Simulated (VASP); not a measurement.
Crystal: C.

```
C
1.0
     0.00000    1.82081    1.82081
     1.82081    0.00000    1.82081
     1.82081    1.82081    0.00000
C
2
Cartesian
  0.0000 0.0000 0.0000
  0.9104 0.9104 0.9104
```

This cell differs from its parent crystal: volume scaled by 1.06.

Base run:

| Item | Value |
| --- | --- |
| Program | VASP 6.6.1 |
| Functional | PBE |
| Potentials or basis | VASP PAW PBE potentials, release 64 (C) |
| Cutoff | 520 eV |
| k mesh | 13 × 13 × 13 |
| Occupations | fermi-dirac, width 0.05 eV |
| Spin | no spin polarisation |

Its results: band gap on the k mesh 4.01 eV, indirect (least direct gap 5.42 eV); pressure -22.2 GPa.

Task: The run is repeated on the same cell with these changes: dispersion from none to D4. What comes out?

Result: Band gap on the k mesh 4.01 eV, indirect (least direct gap 5.42 eV); pressure -26.9 GPa.

Dispersion adds attraction, which lowers the pressure at fixed volume and, as a term added to the energy, leaves the levels alone.

A k mesh can miss the band edges.

Of two timed runs behind this (inputs of 2 atoms), the shorter took 11 s of wall time and the longer 12 s, on one MPI rank of Intel Xeon 6975P-C. Launch command: `mpirun -np 1 vasp_std > vasp.out`. The hosts were shared with other jobs, which can slow a run.
